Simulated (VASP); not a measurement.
# Al3Pd (Cmmm) in VASP: single point with PBEsol

Aim: the single point of Al3Pd with PBEsol.

All numbers are computed with VASP 6.6.1; they aren't measurements. Logs are shortened: lines on timing, memory, paths and dates and some standing lists are left out, and cuts for length are marked.

## Step 1: The cell of the first run

Symmetry: Cmmm, No. 65, orthorhombic system. The conventional cell has a = 5.470 Å, b = 5.693 Å, c = 3.947 Å, α = 90.00°, β = 90.00°, γ = 90.00°. Pd (site symmetry mmm) has 12 Al at 2.74 to 2.85 Å within 3.6 Å. Within 3.6 Å of Al (site symmetry mmm) lie 4 Pd at 2.74 to 2.85 Å and 8 Al at 2.79 Å. Within 3.6 Å of Al (site symmetry 2/m) lie 8 Al at 2.74 to 2.85 Å and 4 Pd at 2.79 Å.

## Step 2: Single point, PBEsol

File INCAR:

```
SYSTEM = Al3Pd
PREC     = Accurate       ! precision mode
ENCUT    = 500            ! plane-wave cutoff, eV
EDIFF    = 1E-6           ! SCF threshold, eV
ISMEAR   = -1             ! smearing method
SIGMA    = 0.05           ! smearing width, eV
LREAL    = .False.        ! projectors in reciprocal space
LASPH    = .True.         ! aspherical terms in the spheres
NELM     = 120            ! most SCF steps
ALGO     = Normal         ! electronic algorithm
ISIF     = 2              ! what is computed and relaxed
LWAVE    = .False.        ! write WAVECAR
LCHARG   = .False.        ! write CHGCAR
GGA      = PS             ! functional
NBANDS   = 18             ! bands
GGA_COMPAT= .False.
```

File KPOINTS:

```
Automatic mesh
0
Gamma
  6 6 6
  0 0 0
```

File POSCAR:

```
Al3Pd
1.0
    3.9469100000     -0.0789382000      0.0000000000
   -0.0789382000      3.9469100000      0.0000000000
    0.0000000000      0.0000000000      3.9469100000
Pd Al
1 3
Direct
    0.0000000000      0.0000000000      0.0000000000
    0.5000000000      0.5000000000      0.0000000000
    0.5000000000      0.0000000000      0.5000000000
    0.0000000000      0.5000000000      0.5000000000
```

Potentials or basis: VASP PAW PBE potentials, release 64 (Pd, Al).

Run with:

```bash
> cat potpaw_PBE.64/Pd/POTCAR potpaw_PBE.64/Al/POTCAR > POTCAR
> mpirun -np 1 vasp_std > vasp.out
```

OUTCAR:

```text
SYSTEM = Al3Pd
   PREC = Accurate
   ENCUT = 500
   EDIFF = 1E-6
   ISMEAR = -1
   LREAL = .False.
   LASPH = .True.
   NELM = 120
   ISIF = 2
   GGA = PS

 ion  position               nearest neighbor table
   1  0.000  0.000  0.000-   2 2.74   2 2.74   4 2.79   3 2.79   4 2.79   4 2.79   4 2.79   3 2.79
                             3 2.79   3 2.79   2 2.85   2 2.85
   2  0.500  0.500  0.000-   1 2.74   1 2.74   4 2.79   3 2.79   4 2.79   3 2.79   3 2.79   4 2.79
                             4 2.79   3 2.79   1 2.85   1 2.85
   3  0.500  0.000  0.500-   4 2.74   4 2.74   1 2.79   1 2.79   2 2.79   2 2.79   2 2.79   1 2.79
                             1 2.79   2 2.79   4 2.85   4 2.85
   4  0.000  0.500  0.500-   3 2.74   3 2.74   1 2.79   1 2.79   2 2.79   1 2.79   1 2.79   2 2.79
                             2 2.79   2 2.79   3 2.85   3 2.85

  LATTYP: Found a base centered orthorhombic cell.
 ALAT       =     5.4701381784
 B/A-ratio  =     1.0408163265
 C/A-ratio  =     0.7215375318

  Lattice vectors:

 A1 = (   3.9469100000,  -0.0789382000,   0.0000000000)
 A2 = (  -0.0789382000,   3.9469100000,   0.0000000000)
 A3 = (   0.0000000000,   0.0000000000,   3.9469100000)

Analysis of symmetry for initial positions (statically):
=====================================================================
 Subroutine PRICEL returns:
 Original cell was already a primitive cell.

 Routine SETGRP: Setting up the symmetry group for a
 base centered orthorhombic supercell.

 Subroutine GETGRP returns: Found  8 space group operations
 (whereof  8 operations were pure point group operations)
 out of a pool of  8 trial point group operations.

The static configuration has the point symmetry D_2h.

Analysis of symmetry for dynamics (positions and initial velocities):
=====================================================================
 Subroutine PRICEL returns:
 Original cell was already a primitive cell.

 Routine SETGRP: Setting up the symmetry group for a
 base centered orthorhombic supercell.

 Subroutine GETGRP returns: Found  8 space group operations
 (whereof  8 operations were pure point group operations)
 out of a pool of  8 trial point group operations.

The dynamic configuration has the point symmetry D_2h.

 Subroutine INISYM returns: Found  8 space group operations
 (whereof  8 operations are pure point group operations),
 and found     1 'primitive' translations

----------------------------------------------------------------------------------------

                                     Primitive cell

  volume of cell :      61.4608

  direct lattice vectors                    reciprocal lattice vectors
     3.946910000 -0.078938200  0.000000000     0.253464143  0.005069283  0.000000000
    -0.078938200  3.946910000  0.000000000     0.005069283  0.253464143  0.000000000
     0.000000000  0.000000000  3.946910000     0.000000000  0.000000000  0.253362757

  length of vectors
     3.947699303  3.947699303  3.946910000     0.253514831  0.253514831  0.253362757

  position of ions in fractional coordinates (direct lattice)
     0.000000000  0.000000000  0.000000000
     0.500000000  0.500000000  0.000000000
     0.500000000  0.000000000  0.500000000
     0.000000000  0.500000000  0.500000000

  ion indices of the primitive-cell ions
   primitive index   ion index
                 1           1
                 2           2
                 3           3
                 4           4

----------------------------------------------------------------------------------------

 KPOINTS: Automatic mesh

Automatic generation of k-mesh.
 Grid dimensions read from file:
 generate k-points for:    6    6    6

 Generating k-lattice:

  Cartesian coordinates                     Fractional coordinates (reciprocal lattice)
     0.042244024  0.000844880  0.000000000     0.166666667  0.000000000  0.000000000
     0.000844880  0.042244024  0.000000000     0.000000000  0.166666667  0.000000000
     0.000000000  0.000000000  0.042227126     0.000000000  0.000000000  0.166666667

  Length of vectors
     0.042252472  0.042252472  0.042227126

  Shift w.r.t. Gamma in fractional coordinates (k-lattice)
     0.000000000  0.000000000  0.000000000

 Subroutine IBZKPT returns following result:
 ===========================================

 Found     52 irreducible k-points:

 Following reciprocal coordinates:
            Coordinates               Weight
  0.000000  0.000000  0.000000      1.000000
  0.166667 -0.000000  0.000000      4.000000
  0.333333  0.000000  0.000000      4.000000
  0.500000  0.000000  0.000000      2.000000
  0.166667  0.166667  0.000000      2.000000
  0.333333  0.166667  0.000000      4.000000
[... 16 lines left out ...]
  0.333333  0.333333  0.166667      4.000000
  0.500000  0.333333  0.166667      8.000000
 [... further k-points ...]
   k-points           NKPTS =     52   k-points in BZ     NKDIM =     52   number of bands    NBANDS=     18
   number of dos      NEDOS =    301   number of ions     NIONS =      4
   total plane-waves  NPLWV =  27000
   dimension x,y,z NGX =    30 NGY =   30 NGZ =   30
   dimension x,y,z NGXF=    60 NGYF=   60 NGZF=   60
   ions per type =               1   3
   NGX,Y,Z   is equivalent  to a cutoff of  12.63, 12.63, 12.64 a.u.
   NGXF,Y,Z  is equivalent  to a cutoff of  25.27, 25.27, 25.27 a.u.
 SYSTEM =  Al3Pd
   PREC   = accura    normal or accurate (medium, high low for compatibility)
   ISTART =      0    job   : 0-new  1-cont  2-samecut
   ICHARG =      2    charge: 1-file 2-atom 10-const
   ISPIN  =      1    spin polarized calculation?
   LNONCOLLINEAR =      F non collinear calculations
   LSORBIT =      F    spin-orbit coupling
   LASPH  =      T    aspherical Exc in radial PAW
   ENCUT  =  500.0 eV  36.75 Ry    6.06 a.u.   7.20  7.20  7.20*2*pi/ulx,y,z
   NELM   =    120;   NELMIN=  2; NELMDL= -5     # of ELM steps
   EDIFF  = 0.1E-05   stopping-criterion for ELM
   LREAL  =      F    real-space projection
   EDIFFG = 0.1E-04   stopping-criterion for IOM
   NSW    =      0    number of steps for IOM
   IBRION =     -1    ionic relax: 0-MD 1-quasi-New 2-CG
   NFREE  =      0    steps in history (QN), initial steepest desc. (CG)
   ISIF   =      2    stress and relaxation
   ISYM   =      2    0-nonsym 1-usesym 2-fastsym
   POTIM  = 0.5000    time-step for ionic-motion
   TEBEG  =    0.0;   TEEND  =   0.0 temperature during run
   PSTRESS=    0.0 pullay stress
   NELECT =      19.0000    total number of electrons
   NUPDOWN=      -1.0000    fix difference up-down
   EMIN   =  10.00;   EMAX   =-10.00  energy-range for DOS
   EFERMI =   0.00;   METHOD = LEGACY
   ISMEAR =    -1;   SIGMA  =   0.05  broadening in eV -4-tet -1-fermi 0-gaus
   EFERMI_NEDOS =   21; number of points for ismear=-14 and -15
   IALGO  =     38    algorithm
   IMIX   =      4    mixing-type and parameters
     AMIX     =   0.40;   BMIX     =  1.00
     AMIX_MAG =   1.60;   BMIX_MAG =  1.00
  volume/ion in A,a.u.               =      15.37       103.69
  Fermi-wavevector in a.u.,A,eV,Ry     =   1.106947  2.091826 16.671642  1.225331
  Thomas-Fermi vector in A             =   2.243454
   LORBIT       =      0    0 simple, 1 ext, 2 COOP (PROOUT), +10 PAW based schemes
   GGA     = PS    functional components
   LHFCALC =     F    Hartree Fock is set to
   AEXX    =    0.0000 exact exchange contribution
   IVDW    =     0    specifies the selected vdW correction
   LEPSILON=     F    determine dielectric tensor
   LRPA    =     F    only Hartree local field effects (RPA)
 non-spin polarized calculation
  energy-cutoff  :      500.00
  volume of cell :       61.46
 maximum number of plane-waves:      1576
 NGX is ok and might be reduce to    30

 number of electron      19.0000003 magnetization

 Free energy of the ion-electron system (eV)
  ---------------------------------------------------
  ext. energy  EPLUGINS =         0.00000000
  ---------------------------------------------------
  free energy    TOTEN  =       -19.66693475 eV

  energy without entropy =      -19.65594441  energy(sigma->0) =      -19.66143958

 E-fermi :   9.2423     XC(G=0): -11.1610

 val. band max:        9.2292935121   @ k =   0.5000   0.1667   0.1667
 cond. band min:       9.2671011040   @ k =   0.0000   0.0000   0.0000
 fundamental gap:      0.0378075919
 Fermi energy:         9.2423441766

 k-point     1 :       0.0000    0.0000    0.0000
  band No.  band energies     occupation
      1      -1.8520      2.00000
      2       4.1516      2.00000
      3       4.1586      2.00000
      4       5.4825      2.00000
      5       5.5086      2.00000
      6       5.5429      2.00000
[... 10 lines left out ...]
     17      16.7753      0.00000
     18      17.0459      0.00000

 k-point     2 :       0.1667   -0.0000    0.0000
  band No.  band energies     occupation
      1      -1.5804      2.00000
      2       3.7358      2.00000
      3       4.2376      2.00000
      4       5.2157      2.00000
      5       5.2184      2.00000
      6       5.5349      2.00000
[... 10 lines left out ...]
     17      16.3149      0.00000
     18      16.3308      0.00000

 k-point     3 :       0.3333    0.0000    0.0000
  band No.  band energies     occupation
      1      -0.7830      2.00000
      2       2.2197      2.00000
      3       4.4191      2.00000
      4       4.8469      2.00000
      5       4.8502      2.00000
      6       5.5721      2.00000
[... 10 lines left out ...]
     17      16.6981      0.00000
     18      17.1900      0.00000

 k-point     4 :       0.5000    0.0000    0.0000
  band No.  band energies     occupation
      1       0.2769      2.00000
      2       0.7931      2.00000
      3       4.5176      2.00000
      4       4.7066      2.00000
      5       4.7121      2.00000
      6       5.5916      2.00000
[... 10 lines left out ...]
     17      18.2296      0.00000
     18      18.2947      0.00000

 k-point     5 :       0.1667    0.1667    0.0000
  band No.  band energies     occupation
      1      -1.2898      2.00000
      2       3.7341      2.00000
      3       3.9550      2.00000
      4       4.8532      2.00000
      5       5.1409      2.00000
      6       5.4028      2.00000
[... 10 lines left out ...]
     17      15.7236      0.00000
     18      16.7076      0.00000

 k-point     6 :       0.3333    0.1667    0.0000
  band No.  band energies     occupation
      1      -0.4855      2.00000
      2       2.3650      2.00000
      3       4.1150      2.00000
      4       4.6889      2.00000
      5       4.8948      2.00000
      6       5.3882      2.00000
[... 307 lines left out ...]
 k-point    21 :      -0.3333    0.1667    0.1667
  band No.  band energies     occupation
      1      -0.3200      2.00000
      2       2.6932      2.00000
      3       4.0923      2.00000
      4       4.7000      2.00000
      5       4.7719      2.00000
      6       5.1734      2.00000
[... 10 lines left out ...]
     17      16.2676      0.00000
     18      17.3514      0.00000

 k-point    22 :      -0.1667    0.1667    0.1667
  band No.  band energies     occupation
      1      -1.0708      2.00000
      2       3.8678      2.00000
      3       3.9730      2.00000
      4       4.5444      2.00000
      5       5.1065      2.00000
      6       5.1403      2.00000
[... 10 lines left out ...]
     17      17.6101      0.00000
     18      17.9392      0.00000

 k-point    23 :       0.3333    0.3333    0.1667
  band No.  band energies     occupation
      1       0.5176      2.00000
      2       3.0267      2.00000
      3       3.0985      2.00000
      4       4.5606      2.00000
      5       4.7671      2.00000
      6       5.0320      2.00000
[... 10 lines left out ...]
     17      16.9967      0.00000
     18      17.2679      0.00000

 k-point    24 :       0.5000    0.3333    0.1667
  band No.  band energies     occupation
      1       1.2403      2.00000
      2       2.1170      2.00000
      3       3.5781      2.00000
      4       4.3491      2.00000
      5       4.9636      2.00000
      6       5.0016      2.00000
[... 10 lines left out ...]
     17      16.9803      0.00000
     18      18.8579      0.00000

 [... further k-points ...]
[... 5 lines left out ...]
  --------------------------------------------------------------------------------------
  -------------------------------------------------------------------------------------
  Total       -0.7150235     -0.7150235     -0.7405872      0.0730882      0.0000000      0.0000000
  in kB      -18.6394450    -18.6394450    -19.3058482      1.9052850      0.0000000      0.0000000
  external PRESSURE =     -18.8615794 kB  Pullay stress =       0.0000000 kB

 VOLUME and BASIS-vectors are now :
 -----------------------------------------------------------------------------
  energy-cutoff  :      500.00
  volume of cell :       61.46
      direct lattice vectors                 reciprocal lattice vectors
     3.946910000 -0.078938200  0.000000000     0.253464143  0.005069283  0.000000000
    -0.078938200  3.946910000  0.000000000     0.005069283  0.253464143  0.000000000
     0.000000000  0.000000000  3.946910000     0.000000000  0.000000000  0.253362757

 POSITION                                       TOTAL-FORCE (eV/Angst)
 -----------------------------------------------------------------------------------
      0.00000      0.00000      0.00000        -0.000000      0.000000      0.000000
      1.93399      1.93399      0.00000         0.000000      0.000000      0.000000
      1.97345     -0.03947      1.97345        -0.000000      0.000000      0.000000
     -0.03947      1.97345      1.97345        -0.000000      0.000000      0.000000
 -----------------------------------------------------------------------------------
    total drift:                               -0.000000     -0.000000      0.000000

  FREE ENERGIE OF THE ION-ELECTRON SYSTEM (eV)
  ---------------------------------------------------
  free  energy   TOTEN  =       -19.6669347457 eV

  energy  without entropy=      -19.6559444054  energy(sigma->0) =      -19.66143958
```

Wall time 52 s (1 thread of Intel Xeon 8481C, shared host); peak memory 0.2 GiB.

Results:

| Quantity | Value |
| --- | --- |
| Free energy | -19.6669 eV |
| Pressure | -1.9 GPa |
| Band gap on the k mesh | zero (an odd number of electrons rules out a gap without spin polarisation) |

Stress tensor (GPa, compression positive):
```
-1.86  0.19  0.00
 0.19 -1.86  0.00
 0.00  0.00 -1.93
```

Caveat: the PAW data sets were made with another functional, which shifts forces and pressure a little.

The gap in the log of VASP goes by the Fermi energy; the results here count the filled bands.